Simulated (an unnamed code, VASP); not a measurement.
# Two plane-wave programs on MgSe

The input INCAR:

```
PREC = Accurate
ENCUT = 600
EDIFF = 1E-6
ISMEAR = 0
SIGMA = 0.1
LREAL = False
LASPH = True
NELM = 120
ALGO = Normal
ISIF = 2
LWAVE = False
LCHARG = True
LELF = True
LVHAR = True
NBANDS = 11
GGA_COMPAT = False
```

KPOINTS

```
regular mesh
0
Gamma
  6 6 6
```

File POSCAR:

```
MgSe
1.0
    0.0000000000      2.7250000000      2.7250000000
    2.7250000000      0.0000000000      2.7250000000
    2.7250000000      2.7250000000      0.0000000000
Mg Se
1 1
Direct
    0.0000000000      0.0000000000      0.0000000000
    0.5000000000      0.5000000000      0.5000000000
```

Input for the unnamed code:

```yaml
crystal:
  lattice:
    - [0.0, 2.725, 2.725]
    - [2.725, 0.0, 2.725]
    - [2.725, 2.725, 0.0]
  atoms:
    - { symbol: Mg, position: [0.0, 0.0, 0.0] }
    - { symbol: Se, position: [0.5, 0.5, 0.5] }
basis:
  ecutwfc: 420
kpoints:
  mp_grid: { grid: [6, 6, 6] }
hamiltonian:
  xc: lda
  pseudopotentials: { kind: paw, paw: { folder: soft_1 } }
scf:
  occupations: { method: gaussian, width: 0.1 }
output:
  forces: true
  stress: true
  eigenvalues: true
```

Alike in both runs: task single point; functional LDA; k mesh 6 × 6 × 6; occupations gaussian, width 0.1 eV; no spin polarisation.

|  | VASP | unnamed code |
| --- | --- | --- |
| version | VASP 6.6.1 | unnamed code |
| potentials or method | VASP PAW LDA potentials, release 64 (Mg, Se), cutoff 600 eV | scalar-relativistic, plane waves, PAW |
| valence electrons in the cell | 8 | 26 |

```csv
,VASP,unnamed code,unnamed code less VASP
gap on the k mesh at the Fermi level (eV),1.65,1.66,+0.015
least direct gap on the mesh (eV),2.40,2.38,-0.020
pressure (GPa),-2.4,-2.1,+0.31
```

LDA's correlation is that of Perdew and Zunger in VASP and of Perdew and Wang (1992) in the unnamed code. VASP's potentials hold 8 valence electrons a cell and the unnamed code's 26, so a difference there can come from the potentials and not from the codes.

How long it took:

|  | unnamed code | VASP |
| --- | --- | --- |
| wall time | 0.42 s | not given |
| run on | 4 threads | 1 core |
| processor | Intel Xeon Platinum 8375C (Ice Lake) | Intel Xeon 8259CL |
| launch command | `dft run input.yaml --threads 4 --pin off --max-ram 10240MiB --backend cpu --events-out ev --progress --plain --runs-dir out` | `mpirun -np 1 vasp_std > vasp.out` |

Each run was timed once on a shared host, so it is rough. A run may also have computed things that aren't shown. The unnamed code was a development build.
